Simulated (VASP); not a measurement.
Input of a VASP 6.6.1 run:

Contents of POSCAR:

```
FeBrF
1.0
    3.2785532417      0.0000000000      0.0000000000
   -1.6392766209      2.8393103949      0.0000000000
    0.0000000000      0.0000000000     29.2595166400
Fe F Br
1 1 1
Direct
    0.3333333333      0.6666666667      0.3088073818
    0.6666666667      0.3333333333      0.3513093630
    0.6666666667      0.3333333333      0.2626599481
```

The input INCAR.step1:

```
SYSTEM = FeBrF
PREC     = Accurate       ! precision mode
ENCUT    = 520            ! plane-wave cutoff, eV
EDIFF    = 1E-5           ! SCF threshold, eV
ISMEAR   = 0              ! smearing method
SIGMA    = 0.01           ! smearing width, eV
LREAL    = .FALSE.        ! projectors in reciprocal space
LASPH    = .TRUE.         ! aspherical terms in the spheres
NELM     = 120            ! most SCF steps
ALGO     = Normal         ! electronic algorithm
ISIF     = 2              ! what is computed and relaxed
LWAVE    = .TRUE.         ! write WAVECAR
LCHARG   = .FALSE.        ! write CHGCAR
LDIPOL   = .TRUE.       
IDIPOL   = 3            
DIPOL    = 0.5 0.5 0.308
NBANDS   = 22             ! bands
GGA      = PE             ! functional
GGA_COMPAT= .FALSE.      
NELMDL   = -8
```

INCAR.step2

```
SYSTEM = FeBrF
PREC     = Accurate       ! precision mode
ENCUT    = 520            ! plane-wave cutoff, eV
EDIFF    = 1E-6           ! SCF threshold, eV
ISMEAR   = 0              ! smearing method
SIGMA    = 0.01           ! smearing width, eV
LREAL    = .FALSE.        ! projectors in reciprocal space
LASPH    = .TRUE.         ! aspherical terms in the spheres
NELM     = 120            ! most SCF steps
ALGO     = Normal         ! electronic algorithm
ISIF     = 2              ! what is computed and relaxed
LWAVE    = .FALSE.        ! write WAVECAR
LCHARG   = .FALSE.        ! write CHGCAR
LDIPOL   = .TRUE.       
IDIPOL   = 3            
DIPOL    = 0.5 0.5 0.308
GGA      = PE             ! functional
LHFCALC  = .TRUE.         ! exact exchange
HFSCREEN = 0.2079         ! screening, 1/A
PRECFOCK = Normal       
NBANDS   = 22             ! bands
ISTART   = 1            
GGA_COMPAT= .FALSE.
```

The input KPOINTS:

```
regular mesh
0
G
  6 6 1
  0 0 0
```

Potentials or basis: VASP PAW PBE potentials, release 64 (Fe_sv, F, Br).

Launch:

```sh
$ cat potpaw_PBE.64/Fe_sv/POTCAR potpaw_PBE.64/F/POTCAR potpaw_PBE.64/Br/POTCAR > POTCAR
$ cp INCAR.step1 INCAR
$ mpirun -np 1 vasp_std > vasp.out
$ cp INCAR.step2 INCAR
$ mpirun -np 1 vasp_std > vasp.out
```

(1) What does it give for the band gap on the k mesh?

(2) What does it give for the largest force?

## Answers

(1) 3.40 eV (least direct gap 3.40 eV).

(2) 1.013 eV/Å.

Caveat: the PAW data sets were made with another functional, which shifts forces and pressure a little; the run has no spin polarisation.

The HSE06 single point behind this (3 atoms in its input) took 64 min on one MPI rank of Intel Xeon Platinum 8259CL (Skylake/Cascade Lake). The host was shared with other jobs.
